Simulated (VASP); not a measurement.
Write the native input for VASP 6.6.1 that does the following.

```yaml
Task: single point
Functional: r2SCAN
Potentials_or_basis: VASP PAW PBE potentials, release 64 (Rh_pv)
Cutoff: 520 eV
k_mesh: 22 × 22 × 22
Occupations: gaussian, width 0.15 eV
Spin: no spin polarisation
Dipole_correction: no
Further_INCAR_settings: ALGO = Normal; EDIFF = 1e-07; NBANDS = 14
```

The system is Rh.

```xyz
1
Lattice="0.0000 1.9063 1.9063 1.9016 0.0048 1.9016 1.9016 1.9016 0.0048" Properties=species:S:1:pos:R:3 pbc="T T T"
Rh    0.0000    0.0000    0.0000
```

This cell differs from its parent crystal: strain +0.0050 x Voigt [0, 0, 0, 1, 0, 0].

These files were run (other wordings do the same):

POSCAR

```
Rh
1.0
    0.0000000000      1.9063038750      1.9063038750
    1.9015500000      0.0047538750      1.9015500000
    1.9015500000      1.9015500000      0.0047538750
Rh
1
Direct
    0.0000000000      0.0000000000      0.0000000000
```

INCAR.step1

```
SYSTEM = Rh
  PREC = Accurate
  ENCUT = 520
  ISMEAR = 0
  SIGMA = 0.15
  LREAL = .FALSE.
  LASPH = .TRUE.
  NELM = 100
  NBANDS = 14
  GGA = PE
  ALGO = Normal
  EDIFF = 1E-4
  LWAVE = .TRUE.
  LCHARG = .FALSE.
```

INCAR.step2

```
SYSTEM = Rh
  PREC = Accurate
  ENCUT = 520
  EDIFF = 1E-7
  ISMEAR = 0
  SIGMA = 0.15
  LREAL = .FALSE.
  LASPH = .TRUE.
  NELM = 100
  ALGO = Normal
  ISIF = 2
  LWAVE = .FALSE.
  LCHARG = .FALSE.
  METAGGA = R2SCAN
  LMIXTAU = .TRUE.
  NBANDS = 14
  ISTART = 1
```

KPOINTS

```
regular mesh
0
G
  22 22 22
  0 0 0
```

Potentials or basis: VASP PAW PBE potentials, release 64 (Rh_pv).

Run with:

```sh
$ cat potpaw_PBE.64/Rh_pv/POTCAR > POTCAR
$ cp INCAR.step1 INCAR
$ mpirun -np 1 vasp_std > vasp.out
$ cp INCAR.step2 INCAR
$ mpirun -np 1 vasp_std > vasp.out
```

Results of the run:

```
Pressure               : 0.6 GPa
Band gap on the k mesh : zero (an odd number of electrons rules out a gap without spin polarisation)
```

Caveat: the cell differs from its parent crystal (strain +0.0050 x Voigt [0, 0, 0, 1, 0, 0]); the PAW data sets were made with another functional, which shifts forces and pressure a little.

Wall time 24 min on 1 thread of Intel Xeon 8259CL (shared host), peak memory 0.36 GiB.
